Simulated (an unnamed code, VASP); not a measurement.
# Ir4W: VASP beside the unnamed code

```
CELL_PARAMETERS angstrom
5.20824 0.00000 0.00000
-2.60412 4.51047 0.00000
0.00000 0.00000 4.76525
ATOMIC_POSITIONS crystal
Ir 0.50000 0.00000 0.00000
Ir 0.00000 0.50000 0.00000
Ir 0.50000 0.50000 0.00000
Ir 0.00000 0.00000 0.50000
W 0.00000 0.00000 0.00000
```

Alike in both runs: task single point; functional PBE; k mesh 6 × 6 × 4; occupations gaussian, width 0.1 eV; collinear spin.

|  | VASP | unnamed code |
| --- | --- | --- |
| version | VASP 6.6.1 | unnamed code |
| potentials or method | VASP PAW PBE potentials, release 64 (Ir, W_sv) | scalar-relativistic, plane waves, PAW |
| plane-wave cutoff (eV) | 500 | 420 |
| valence electrons in the cell | 50 | 82 |

VASP gave:

* gap on the k mesh at the Fermi level (eV): none
* pressure (GPa): 0.7
* traceless stress, the component that is largest in VASP (GPa): 0.45
* net moment per atom (μB): 0.00

**Question.** Which values does the unnamed code return?

**Answer.** gap on the k mesh at the Fermi level (eV): none; pressure (GPa): 0.2; traceless stress, the component that is largest in VASP (GPa): 0.14; net moment per atom (μB): 0.00.

A gap of «none» marks a metal or a gap that the smearing closes. VASP's potentials hold 50 valence electrons a cell and the unnamed code's 82, so a difference there can come from the potentials and not from the codes. The unnamed code's warnings: seeded moment not kept.

Neither program's run includes spin-orbit coupling.

How long it took:

- unnamed code: 74 s of wall time on 1 thread of an Arm Neoverse N1, started by `dft run input.yaml --threads 1 --pin off --max-ram 2560MiB --backend cpu --events-out ev --progress --plain --runs-dir out`.

Each run was timed once on a host shared with other jobs, which can slow it. A run may also have computed things that aren't shown. The unnamed code was a development build.
